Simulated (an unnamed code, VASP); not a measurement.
One calculation of KSc3Si4, two programs

```
K Sc Si
1.0
    -3.41141    3.41141    3.41141
     3.41141   -3.41141    3.41141
     3.41141    3.41141   -3.41141
K Sc Si
1 3 4
Cartesian
  0.0000 0.0000 0.0000
  0.0000 0.0000 3.4114
  0.0000 3.4114 0.0000
  3.4114 0.0000 0.0000
  1.7057 1.7057 1.7057
  1.7057 1.7057 -1.7057
  1.7057 -1.7057 1.7057
  -1.7057 1.7057 1.7057
```

Alike in both runs: task relaxation of cell and atoms; functional PBE; k mesh 8 × 8 × 8; occupations gaussian, width 0.1 eV; no spin polarisation.

|  | VASP | unnamed code |
| --- | --- | --- |
| version | VASP 6.6.1 | unnamed code |
| potentials or method | VASP PAW PBE potentials, release 64 (K_sv, Sc_sv, Si) | scalar-relativistic, plane waves, PAW |
| plane-wave cutoff (eV) | 600 | 420 |
| valence electrons in the cell | 58 | 58 |

|  | VASP | unnamed code | unnamed code less VASP |
| --- | --- | --- | --- |
| gap on the k mesh at the Fermi level, each at its own relaxed structure (eV) | none | none | - |
| relaxed volume (Å³/atom) | 19.85 | 19.78 | -0.072 |
| relaxed length of the cell vector where the two differ most in proportion (Å) | 5.909 | 5.902 | -0.0071 |

A gap of «none» marks a metal or a gap that the smearing closes.

Noted on VASP's run: the relaxation stopped at its first step, so nothing moved.

Cost of the runs:

- unnamed code: 52 s of wall time on 1 thread of an Arm Neoverse V1, started by `dft run input.yaml --threads 1 --pin off --max-ram 2048MiB --backend cpu --events-out ev --progress --plain --runs-dir out`.

Each time is that of a single run on a host shared with other jobs, which can slow it. The unnamed code's time covers its whole relaxation, of 4 steps. The unnamed code was a development build. These times show the scale of the cost.
